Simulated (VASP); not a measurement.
# Al24H2O37 in VASP: further runs

The runs below take Al24H2O37 through single point, with PBE+D3(BJ), RPBE.

Program: VASP 6.6.1. These are calculated values, not measurements. Logs are shortened: lines on timing, memory, paths and dates and some standing lists are left out, and cuts for length are marked.

### 1 The cell of the first run

The cell holds a slab with vacuum, 63 atoms: a = 9.518 Å, b = 9.518 Å, c = 21.506 Å, α = 90.00°, β = 90.00°, γ = 120.00°.

### 2 Single point, PBE+D3(BJ)

The input, INCAR:

```
  PREC = Accurate
  ENCUT = 520
  EDIFF = 1E-6
  ISMEAR = 0
  SIGMA = 0.03
  LREAL = Auto
  LASPH = T
  NELM = 120
  ALGO = Normal
  ISIF = 2
  LWAVE = F
  LCHARG = T
  GGA = PE
  IVDW = 12
  LELF = T
  LVHAR = T
  NBANDS = 185
  GGA_COMPAT = F
  NELMDL = -8
```

The input, KPOINTS:

```
Automatic mesh
0
Gamma
  1 1 1
```

The input, POSCAR:

```
Al24H2O37
1.0
    9.5180000000      0.0000000000      0.0000000000
   -4.7590000000      8.2428300000      0.0000000000
    0.0000000000      0.0000000000     21.5063460000
Al O H
24 37 2
Direct
    0.0000000000      0.0000000000      0.2169200000
    0.3349935500      0.1665735700      0.3034391000
   -0.0016788400     -0.0009983300      0.3583391400
    0.3333330000      0.1666670000      0.1162450000
    0.1666670000      0.3333330000      0.1941760000
    0.1672954400      0.3351053300      0.3160812500
    0.0000000000      0.5000000000      0.2169200000
    0.3346638500      0.6654920500      0.3052022600
   -0.0002915500      0.5002310700      0.3605929500
    0.3333330000      0.6666670000      0.1162450000
    0.1666670000      0.8333330000      0.1941760000
    0.1664797000      0.8331873200      0.3175781400
    0.5000000000      0.0000000000      0.2169200000
    0.8326971900      0.1671466600      0.3055756700
    0.5005547800      0.0002657300      0.3619621700
    0.8333330000      0.1666670000      0.1162450000
    0.6666670000      0.3333330000      0.1941760000
    0.6648005600      0.3345920300      0.3172033400
    0.5000000000      0.5000000000      0.2169200000
    0.8302421800      0.6654105800      0.3048144900
    0.5077688000      0.5086278700      0.3809383900
    0.8333330000      0.6666670000      0.1162450000
    0.6666670000      0.8333330000      0.1941760000
    0.6653770400      0.8314850000      0.3168081200
    0.1531200000      0.0000000000      0.1552100000
    0.0000000000      0.1531200000      0.1552100000
    0.3468800000      0.3468800000      0.1552100000
    0.4939086100      0.1751676400      0.3587083300
    0.3281055700      0.3227763400      0.3581146600
    0.1808955100      0.0071244500      0.3582536400
    0.0103930600      0.3351070300      0.2585672300
    0.1653554100      0.1763682300      0.2583911400
    0.3211227500      0.4871147300      0.2574838900
    0.1531200000      0.5000000000      0.1552100000
    0.0000000000      0.6531200000      0.1552100000
    0.3468800000      0.8468800000      0.1552100000
    0.4953024000      0.6741123600      0.3580696900
    0.3249099000      0.8196372500      0.3588978500
    0.1806044500      0.5042320900      0.3597418700
    0.0109705500      0.8356428800      0.2586929700
    0.1646217000      0.6754479900      0.2587654500
    0.3230908700      0.9878070900      0.2579467300
    0.6531200000      0.0000000000      0.1552100000
    0.5000000000      0.1531200000      0.1552100000
    0.8468800000      0.3468800000      0.1552100000
    0.9975974100      0.1772280900      0.3589698700
    0.8234362500      0.3200388600      0.3587526200
    0.6806649700      0.0044890600      0.3589034900
    0.5110893200      0.3329825400      0.2570457300
    0.6647574400      0.1757500300      0.2584363100
    0.8236161800      0.4889235900      0.2582154400
    0.6531200000      0.5000000000      0.1552100000
    0.5000000000      0.6531200000      0.1552100000
    0.8468800000      0.8468800000      0.1552100000
    0.9942443100      0.6755753600      0.3587755200
    0.8227975800      0.8182578100      0.3590570600
    0.6778178100      0.5055110300      0.3578499300
    0.5112293800      0.8351275500      0.2581998100
    0.6666122000      0.6791740700      0.2566353000
    0.8257683500      0.9903411400      0.2590500000
    0.4141194100      0.4202763000      0.4583373100
    0.3296802800      0.3280093100      0.4182664200
    0.3560427400      0.4708033600      0.4757325300
```

Potentials or basis: VASP PAW PBE potentials, release 64 (Al, O, H).

Run with:

```sh
> cat potpaw_PBE.64/Al/POTCAR potpaw_PBE.64/O/POTCAR potpaw_PBE.64/H/POTCAR > POTCAR
> mpirun -np 1 vasp_gam > vasp.out
```

OUTCAR:

```text
PREC = Accurate
   ENCUT = 520
   EDIFF = 1E-6
   ISMEAR = 0
   LREAL = Auto
   LASPH = T
   NELM = 120
   ISIF = 2
   GGA = PE
   IVDW = 12
   NELMDL = -8
 IVDW          = 12

 ion  position               nearest neighbor table
   1  0.000  0.000  0.217-  60 1.85  40 1.85  32 1.86  25 1.97  54 1.97  26 1.97  23 2.79   5 2.79
                            11 2.79   3 3.04   2 3.33  20 3.34  14 3.35
   2  0.335  0.167  0.303-  28 1.89  30 1.90  49 1.91  42 1.92  29 1.92  32 1.92  18 2.73  12 2.76
                             6 2.78  15 3.01   3 3.02  21 3.28  13 3.31  19 3.32   1 3.33
   3  0.998  0.999  0.358-  56 1.70  46 1.70  30 1.70  24 2.89  12 2.89   6 2.92  14 2.98  20 2.98
                             2 3.02   1 3.04
   4  0.333  0.167  0.116-  27 1.85  25 1.85  44 1.85   5 3.22  17 3.22  11 3.22
   5  0.167  0.333  0.194-  27 1.85  26 1.85  34 1.85  33 2.00  32 2.03  31 2.04   6 2.62  19 2.79
                             1 2.79   7 2.79   4 3.22  16 3.22  10 3.22
   6  0.167  0.335  0.316-  39 1.81  46 1.81  29 1.83  33 1.93  31 1.94  32 1.95   5 2.62   8 2.73
                            14 2.77   2 2.78   9 2.90   3 2.92  21 3.13
   7  0.000  0.500  0.217-  31 1.85  41 1.85  51 1.86  34 1.97  45 1.97  35 1.97  17 2.79  11 2.79
                             5 2.79   9 3.09  14 3.34  20 3.35   8 3.35
   8  0.335  0.665  0.305-  37 1.87  38 1.91  39 1.91  33 1.93  58 1.93  41 1.94   6 2.73  24 2.74
                            12 2.78   9 3.01  15 3.02  21 3.17  19 3.32  13 3.35   7 3.35
   9  1.000  0.500  0.361-  55 1.70  47 1.70  39 1.70  12 2.90   6 2.90  18 2.91  14 2.99   8 3.01
                            20 3.01   7 3.09
  10  0.333  0.667  0.116-  36 1.85  34 1.85  53 1.85  11 3.22  23 3.22   5 3.22
  11  0.167  0.833  0.194-  36 1.85  35 1.85  25 1.85  42 2.02  40 2.04  41 2.04  12 2.65  13 2.79
                             7 2.79   1 2.79  10 3.22  22 3.22   4 3.22
  12  0.166  0.833  0.318-  55 1.81  38 1.81  30 1.82  41 1.96  40 1.96  42 1.96  11 2.65   2 2.76
                             8 2.78  20 2.79   3 2.89   9 2.90  15 2.91
  13  0.500  0.000  0.217-  58 1.85  50 1.85  42 1.85  43 1.97  36 1.97  44 1.97  11 2.79  17 2.79
                            23 2.79  15 3.12   2 3.31  14 3.34   8 3.35
  14  0.833  0.167  0.306-  47 1.89  48 1.89  46 1.91  50 1.93  60 1.93  31 1.93   6 2.77  18 2.78
                            24 2.78   3 2.98   9 2.99  15 2.99  13 3.34   7 3.34   1 3.35
  15  0.501  0.000  0.362-  48 1.70  38 1.70  28 1.70  12 2.91  24 2.92  18 2.92  14 2.99   2 3.01
                             8 3.02  13 3.12
  16  0.833  0.167  0.116-  45 1.85  43 1.85  26 1.85  17 3.22   5 3.22  23 3.22
  17  0.667  0.333  0.194-  45 1.85  44 1.85  52 1.85  49 2.00  51 2.03  50 2.03  18 2.65   7 2.79
                            13 2.79  19 2.79  16 3.22   4 3.22  22 3.22
  18  0.665  0.335  0.317-  57 1.80  28 1.81  47 1.82  49 1.95  51 1.96  50 1.97  17 2.65   2 2.73
                            20 2.74  14 2.78   9 2.91  15 2.92  21 3.05
  19  0.500  0.500  0.217-  59 1.86  49 1.86  33 1.86  52 1.97  53 1.97  27 1.97   5 2.79  23 2.79
                            17 2.79  20 3.31   2 3.32   8 3.32
  20  0.830  0.665  0.305-  57 1.87  56 1.89  55 1.91  59 1.93  51 1.93  40 1.94  18 2.74  24 2.74
[... 300 lines left out ...]
   IMIX   =      4    mixing-type and parameters
     AMIX     =   0.40;   BMIX     =  1.00
     AMIX_MAG =   1.60;   BMIX_MAG =  1.00
  volume/ion in A,a.u.               =      26.78       180.74
  Fermi-wavevector in a.u.,A,eV,Ry     =   0.916451  1.731841 11.427290  0.839882
  Thomas-Fermi vector in A             =   2.041308
   LORBIT       =      0    0 simple, 1 ext, 2 COOP (PROOUT), +10 PAW based schemes
   GGA     = PE    functional components
   LHFCALC =     F    Hartree Fock is set to
   AEXX    =    0.0000 exact exchange contribution
   IVDW    =    12    specifies the selected vdW correction
   LEPSILON=     F    determine dielectric tensor
   LRPA    =     F    only Hartree local field effects (RPA)
 non-spin polarized calculation
 Gauss-broadening in eV      SIGMA  =   0.03
  energy-cutoff  :      520.00
  volume of cell :     1687.29
 maximum number of plane-waves:     22759
 NGX is ok and might be reduce to    70
   NGX = 35   NGY = 35   NGZ = 79

 number of electron     295.9999992 magnetization

 Free energy of the ion-electron system (eV)
  ---------------------------------------------------
  ext. energy  EPLUGINS =         0.00000000
  ---------------------------------------------------
  free energy    TOTEN  =      -438.50566529 eV

  energy without entropy =     -438.50566529  energy(sigma->0) =     -438.50566529

 E-fermi :  -0.8538     XC(G=0):  -4.4495

 val. band max:       -1.0292059614   @ k =   0.0000   0.0000   0.0000
 cond. band min:      -0.5747231215   @ k =   0.0000   0.0000   0.0000
 fundamental gap:      0.4544828399
 Fermi energy:        -0.8538020945

 k-point     1 :       0.0000    0.0000    0.0000
  band No.  band energies     occupation
      1     -21.3202      2.00000
      2     -20.4478      2.00000
      3     -19.6776      2.00000
      4     -19.5873      2.00000
      5     -19.5714      2.00000
      6     -19.4051      2.00000
[... 152 lines left out ...]
    159       4.2559      0.00000
    160       4.4466      0.00000
 [bands above 160 left out]

------------------------ aborting loop because EDIFF is reached ----------------------------------------

 Edisp (eV)   -9.91436

 E8    (eV) :    -3.8753

  FORCE on cell =-STRESS in cart. coord.  units (eV):
  Direction    XX          YY          ZZ          XY          YZ          ZX
  --------------------------------------------------------------------------------------
  -------------------------------------------------------------------------------------
  Total      25.26067    26.49902   -36.90053     0.33958     0.07383    -0.06704
  in kB      23.98649    25.16238   -35.03922     0.32245     0.07010    -0.06366
  external pressure =        4.70 kB  Pullay stress =        0.00 kB

 VOLUME and BASIS-vectors are now :
 -----------------------------------------------------------------------------
  energy-cutoff  :      520.00
  volume of cell :     1687.29
      direct lattice vectors                 reciprocal lattice vectors
     9.518000000  0.000000000  0.000000000     0.105064089  0.060658779  0.000000000
    -4.759000000  8.242830000  0.000000000     0.000000000  0.121317557  0.000000000
     0.000000000  0.000000000 21.506346000     0.000000000  0.000000000  0.046497903

 POSITION                                       TOTAL-FORCE (eV/Angst)
 -----------------------------------------------------------------------------------
      0.00000      0.00000      4.66516        -0.013973     -0.022156     -2.479360
      2.39574      1.37304      6.52587        -0.004347      0.012522      0.007947
      4.74777      8.23460      7.70657         0.006925      0.007452      0.041584
      2.37950      1.37381      2.50001         0.026931      0.026214      6.572050
      0.00000      2.74761      4.17602         0.022972      0.116082     -0.670895
     -0.00245      2.76222      6.79775         0.015932      0.003984      0.009232
[... 55 lines left out ...]
      1.57690      2.70372      8.99538         0.001308     -0.042626     -0.013846
      1.14826      3.88075     10.23127        -0.093507      0.058522      0.085168
 -----------------------------------------------------------------------------------
    total drift:                               -0.003743     -0.008943     -0.043614

  FREE ENERGIE OF THE ION-ELECTRON SYSTEM (eV)
  ---------------------------------------------------
  free  energy   TOTEN  =      -448.4200241727 eV

  energy  without entropy=     -448.4200241727  energy(sigma->0) =     -448.42002417
```

Run time: 21 min. Hardware: 1 thread of Oxide Virtual Turin-like, shared host; peak memory 1.4 GiB.

What came out:

```
Free energy                : -448.4200 eV
Largest force              : 6.587 eV/Å
Dispersion energy per atom : -0.157 eV
```

Forces in eV/Å, atoms in the order of the input:
```
Al  -0.014 -0.022 -2.479
Al  -0.004  0.013  0.008
Al   0.007  0.007  0.042
Al   0.027  0.026  6.572
Al   0.023  0.116 -0.671
Al   0.016  0.004  0.009
Al  -0.033  0.031 -2.363
Al   0.004 -0.002  0.013
Al  -0.004 -0.005  0.039
Al   0.018 -0.020  6.587
Al   0.014 -0.012 -0.536
Al   0.007  0.000  0.010
Al   0.034  0.005 -2.343
Al   0.008  0.000  0.011
Al  -0.009  0.004  0.034
Al  -0.008  0.005  6.586
Al  -0.072 -0.034 -0.503
Al  -0.005  0.005  0.002
Al  -0.001  0.041 -1.822
Al  -0.004  0.001  0.007
Al   0.010 -0.020  0.035
Al  -0.042 -0.002  6.577
Al   0.061 -0.119 -0.549
Al  -0.002 -0.006  0.017
O    1.881  0.487 -1.210
O   -1.371  1.405 -1.195
O   -0.531 -1.945 -1.306
O   -0.018  0.018 -0.013
O   -0.011 -0.008 -0.008
O    0.021  0.000 -0.015
O    0.001 -0.003  0.000
O    0.002 -0.002  0.002
O   -0.003  0.002  0.003
O    1.843  0.497 -1.269
O   -1.355  1.421 -1.193
O   -0.534 -1.909 -1.238
O   -0.016  0.014 -0.016
O   -0.002 -0.023 -0.016
O    0.021  0.003 -0.019
O    0.002 -0.003  0.001
O    0.000  0.004  0.000
O   -0.001  0.000  0.004
O    1.932  0.500 -1.216
O   -1.374  1.339 -1.312
O   -0.507 -1.904 -1.237
O   -0.021  0.015 -0.019
O   -0.010 -0.023 -0.019
O    0.029 -0.005 -0.021
O   -0.001 -0.003  0.006
O   -0.003  0.004  0.004
O   -0.003 -0.005  0.000
O    1.942  0.519 -1.326
O   -1.452  1.399 -1.336
O   -0.476 -1.821 -1.285
O   -0.012  0.021 -0.019
O   -0.012 -0.014 -0.019
O    0.019  0.002 -0.011
O    0.004  0.000  0.001
O    0.003 -0.001  0.003
O   -0.006  0.001 -0.001
O    0.080 -0.012 -0.063
H    0.001 -0.043 -0.014
H   -0.094  0.059  0.085
```

Caveat: the k points lie up to 0.76 Å⁻¹ apart; there is no dipole correction, which matters where the two faces differ.

### 3 Single point, RPBE

The input, INCAR:

```
PREC = Accurate
ENCUT = 520
EDIFF = 1E-6
ISMEAR = 0
SIGMA = 0.03
LREAL = Auto
LASPH = True
NELM = 120
ALGO = Normal
ISIF = 2
LWAVE = False
LCHARG = True
GGA = RP
LELF = True
LVHAR = True
NBANDS = 185
GGA_COMPAT = False
NELMDL = -8
```

The input, KPOINTS:

```
regular mesh
0
Gamma
  1 1 1
```

The input, POSCAR:

```
Al24H2O37
1.0
    9.5180000000      0.0000000000      0.0000000000
   -4.7590000000      8.2428300000      0.0000000000
    0.0000000000      0.0000000000     21.5063460000
Al O H
24 37 2
Direct
    0.0000000000      0.0000000000      0.2169200000
    0.3350213400      0.1686704200      0.3046065200
   -0.0002109200     -0.0002377200      0.3591555900
    0.3333330000      0.1666670000      0.1162450000
    0.1666670000      0.3333330000      0.1941760000
    0.1692045200      0.3344144000      0.3168190300
    0.0000000000      0.5000000000      0.2169200000
    0.3347061000      0.6653113800      0.3044805400
   -0.0000234500      0.4993881500      0.3582463900
    0.3333330000      0.6666670000      0.1162450000
    0.1666670000      0.8333330000      0.1941760000
    0.1666738000      0.8332088500      0.3176923100
    0.5000000000      0.0000000000      0.2169200000
    0.8331349800      0.1666703900      0.3057502500
    0.5005843900      0.0002373800      0.3592879400
    0.8333330000      0.1666670000      0.1162450000
    0.6666670000      0.3333330000      0.1941760000
    0.6651201200      0.3344345400      0.3173795800
    0.5000000000      0.5000000000      0.2169200000
    0.8306989200      0.6656713200      0.3052533600
    0.5001316100      0.4999673200      0.3766419000
    0.8333330000      0.6666670000      0.1162450000
    0.6666670000      0.8333330000      0.1941760000
    0.6662877800      0.8314622800      0.3167698100
    0.1531200000      0.0000000000      0.1552100000
    0.0000000000      0.1531200000      0.1552100000
    0.3468800000      0.3468800000      0.1552100000
    0.4947098600      0.1754623500      0.3589935000
    0.3277165600      0.3214935500      0.3572091600
    0.1810065000      0.0057919500      0.3586993000
    0.0106720900      0.3361242000      0.2592305600
    0.1646089300      0.1759132000      0.2581469600
    0.3209091900      0.4878347200      0.2568586100
    0.1531200000      0.5000000000      0.1552100000
    0.0000000000      0.6531200000      0.1552100000
    0.3468800000      0.8468800000      0.1552100000
    0.4952404700      0.6730529100      0.3571249600
    0.3252736700      0.8187361500      0.3589156500
    0.1817280000      0.5045552600      0.3602989600
    0.0114200700      0.8353864300      0.2585128900
    0.1645150100      0.6749488300      0.2589068300
    0.3240322500      0.9881911500      0.2585173200
    0.6531200000      0.0000000000      0.1552100000
    0.5000000000      0.1531200000      0.1552100000
    0.8468800000      0.3468800000      0.1552100000
    0.9969940700      0.1767697000      0.3591545100
    0.8234096600      0.3193992700      0.3588737200
    0.6804641700      0.0035318700      0.3588766300
    0.5123998600      0.3334861100      0.2568314600
    0.6646706400      0.1750476900      0.2586976400
    0.8243144300      0.4890461900      0.2586465000
    0.6531200000      0.5000000000      0.1552100000
    0.5000000000      0.6531200000      0.1552100000
    0.8468800000      0.8468800000      0.1552100000
    0.9943742900      0.6748676400      0.3586918200
    0.8240158300      0.8190604800      0.3589887200
    0.6774111500      0.5049611500      0.3586898700
    0.5112529500      0.8353891200      0.2581317100
    0.6667937200      0.6787815500      0.2568079200
    0.8252273300      0.9899957800      0.2587414100
    0.4249769000      0.5021031600      0.4619920400
    0.3219311600      0.3992337000      0.4606431300
    0.3947804800      0.5848866300      0.4524727400
```

Potentials or basis: VASP PAW PBE potentials, release 64 (Al, O, H).

Run with:

```sh
> cat potpaw_PBE.64/Al/POTCAR potpaw_PBE.64/O/POTCAR potpaw_PBE.64/H/POTCAR > POTCAR
> mpirun -np 1 vasp_gam > vasp.out
```

It took 22 min on 1 thread of Oxide Virtual Turin-like, shared host; peak memory 1.4 GiB.

The run converged. Its results:

```yaml
Free_energy: -417.1635 eV
Largest_force: 6.306 eV/Å
```

Forces in eV/Å, atoms in the order of the input:
```
Al   0.007 -0.054 -2.469
Al  -0.001 -0.003  0.056
Al  -0.005 -0.008  0.150
Al   0.021  0.031  6.296
Al   0.053  0.096 -0.656
Al  -0.009 -0.007  0.059
Al  -0.026  0.006 -2.487
Al  -0.004  0.002  0.059
Al  -0.001  0.005  0.146
Al   0.024 -0.031  6.298
Al  -0.031  0.021 -0.592
Al   0.004 -0.001  0.072
Al   0.002  0.051 -2.473
Al   0.002 -0.002  0.065
Al  -0.002  0.003  0.147
Al  -0.005 -0.010  6.306
Al  -0.110 -0.044 -0.560
Al   0.004  0.001  0.068
Al   0.019  0.001 -1.920
Al   0.003  0.000  0.064
Al   0.045  0.003  0.142
Al  -0.044  0.005  6.299
Al   0.081 -0.081 -0.638
Al   0.001  0.006  0.066
O    1.916  0.477 -1.384
O   -1.404  1.436 -1.373
O   -0.523 -1.956 -1.492
O   -0.035  0.042  0.212
O   -0.001 -0.057  0.129
O    0.057  0.011  0.212
O   -0.029 -0.012 -0.006
O    0.025 -0.024 -0.008
O    0.008  0.035 -0.011
O    1.827  0.496 -1.439
O   -1.345  1.410 -1.344
O   -0.556 -1.911 -1.371
O   -0.022  0.044  0.124
O   -0.023 -0.053  0.211
O    0.037  0.007  0.193
O   -0.028 -0.013 -0.007
O    0.022 -0.017 -0.008
O    0.003  0.032 -0.008
O    1.931  0.508 -1.399
O   -1.361  1.334 -1.465
O   -0.520 -1.899 -1.353
O   -0.038  0.047  0.208
O   -0.024 -0.051  0.213
O    0.060  0.006  0.215
O   -0.033 -0.009 -0.010
O    0.024 -0.016 -0.006
O    0.002  0.030 -0.008
O    1.973  0.532 -1.501
O   -1.446  1.425 -1.499
O   -0.480 -1.841 -1.462
O   -0.037  0.040  0.214
O   -0.018 -0.046  0.212
O    0.051  0.010  0.176
O   -0.028 -0.006 -0.012
O    0.026 -0.022 -0.011
O    0.006  0.032 -0.007
O   -0.014  0.007  0.204
H   -0.011 -0.047  0.084
H   -0.016  0.032  0.080
```

Levels at points of the mesh, in eV from the Fermi level:
```csv
k point,band 146,band 147,band 148,band 149,band 150,band 151
"(0.00, 0.00, 0.00)",-0.50,-0.16,-0.16,0.27,0.70,0.71
```

Caveat: the k points lie up to 0.76 Å⁻¹ apart; there is no dipole correction, which matters where the two faces differ; the PAW data sets were made with another functional, which shifts forces and pressure a little.

(Part 1 of 2 ends here.)
